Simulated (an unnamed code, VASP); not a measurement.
Given: the input of a run of the unnamed code on I.

input.yaml

```yaml
crystal:
  lattice:
    - [0.0, 2.3656004428, 3.9098401324]
    - [2.1922454667, 0.0, 3.9098401324]
    - [2.1922454667, 2.3656004428, 0.0]
  atoms:
    - { symbol: I, position: [0.0, 0.0, 0.0] }
hamiltonian:
  xc: pbesol
  pseudopotentials: { kind: paw }
  dispersion: d3bj
kpoints:
  mp_grid: { grid: [9, 9, 9] }
scf:
  occupations: { method: fermi_dirac, width: 0.05 }
output:
  forces: true
  stress: true
relax:
  f_tol: 0.01
  max_steps: 40
  cell: { stress_tol: 0.05 }
```

Potentials or basis: unnamed-code PAW.

Run with:

```console
$ dft run input.yaml --threads 2 --pin off --max-ram 5632MiB --backend cpu --events-out ev --progress --plain --runs-dir out
```

Problem. Translate it to VASP 6.6.1. Potentials there: VASP PAW PBE potentials, release 64 (I).

Solution. As run (the cutoff follows the program's own potentials):

INCAR

```
SYSTEM = I
PREC = Accurate ; ENCUT = 600
EDIFF = 1E-7 ; ISMEAR = -1
SIGMA = 0.05 ; LREAL = .FALSE.
LASPH = .TRUE. ; NELM = 80
ALGO = Normal ; ISIF = 3
LWAVE = .FALSE. ; LCHARG = .FALSE.
GGA = PS ; IVDW = 12
IBRION = 2 ; NSW = 60
EDIFFG = -0.01
```

Contents of KPOINTS:

```
regular mesh
0
G
  9 9 9
  0 0 0
```

POSCAR

```
I
1.0
    0.0000000000      2.3656004428      3.9098401324
    2.1922454667      0.0000000000      3.9098401324
    2.1922454667      2.3656004428      0.0000000000
I
1
Direct
    0.0000000000      0.0000000000      0.0000000000
```

Potentials or basis: VASP PAW PBE potentials, release 64 (I).

Command:

```bash
$ cat potpaw_PBE.64/I/POTCAR > POTCAR
$ mpirun -np 1 vasp_std > vasp.out
```

Both were run:

|  | VASP | unnamed code | unnamed code less VASP |
| --- | --- | --- | --- |
| relaxed volume (Å³/atom) | 33.76 | 33.79 | +0.036 |
| relaxed length of the cell vector where the two differ most in proportion (Å) | 4.080 | 4.082 | +0.0020 |

VASP's potentials were made for PBE, not for PBEsol. VASP's potentials hold 7 valence electrons a cell and the unnamed code's 17, so a difference there can come from the potentials and not from the codes.

Neither program's run includes spin-orbit coupling. Noted on VASP's run: the volume moved by over 15 %. Noted on the unnamed code's run: the volume moved by over 15 %; the plane-wave basis is chosen anew once the cell has moved, so the energies of steps on either side of that aren't comparable.

Cost of the runs:

- unnamed code: 10 s of wall time on 2 threads of an Intel Xeon at 2.7 GHz, started by `dft run input.yaml --threads 2 --pin off --max-ram 5632MiB --backend cpu --events-out ev --progress --plain --runs-dir out`.

Each time is that of a single run on a shared host, so it is rough. The unnamed code's time covers its whole relaxation, of 9 steps. The unnamed code was a development build. These times show the scale of the cost.
